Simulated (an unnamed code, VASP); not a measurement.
Two plane-wave programs on Si2W

```
Si W
1.0
    -1.62104    1.62104    4.20240
     1.62104   -1.62104    4.20240
     1.62104    1.62104   -4.20240
Si W
2 1
Direct
  0.33466 0.33466 0.00000
  0.66534 0.66534 0.00000
  0.00000 0.00000 0.00000
```

Alike in both runs: task single point; functional LDA; k mesh 20 × 20 × 20; occupations gaussian, width 0.15 eV; no spin polarisation.

|  | VASP | unnamed code |
| --- | --- | --- |
| version | VASP 6.6.1 | unnamed code |
| potentials or method | VASP PAW LDA potentials, release 64 (Si, W_sv) | scalar-relativistic, plane waves, PAW |
| plane-wave cutoff (eV) | 520 | 420 |
| valence electrons in the cell | 22 | 22 |

```csv
,VASP,unnamed code,unnamed code less VASP
gap on the k mesh at the Fermi level (eV),none,none,-
pressure (GPa),-20.8,-21.2,-0.48
"traceless stress, the component that is largest in VASP (GPa)",-12.72,-12.69,+0.025
rms of the force components (eV/Å),0.182,0.189,+0.0072
```

The unnamed code warns that its potentials were made for another functional, while VASP's fit it. LDA's correlation is that of Perdew and Zunger in VASP and of Perdew and Wang (1992) in the unnamed code. Atom by atom the forces differ by 0.007 eV/Å (rms over components). A gap of «none» marks a metal or a gap that the smearing closes.

Neither program's run includes spin-orbit coupling.

Run times:

- unnamed code: 19 s of wall time on 2 threads of an Arm Neoverse N1, started by `dft run input.yaml --threads 2 --pin off --max-ram 4096MiB --backend cpu --events-out ev --progress --plain --runs-dir out`.

Each run was timed once on a host shared with other jobs, which can slow it. A time includes anything else that the run computed. The unnamed code was a development build. These times show the scale of the cost.
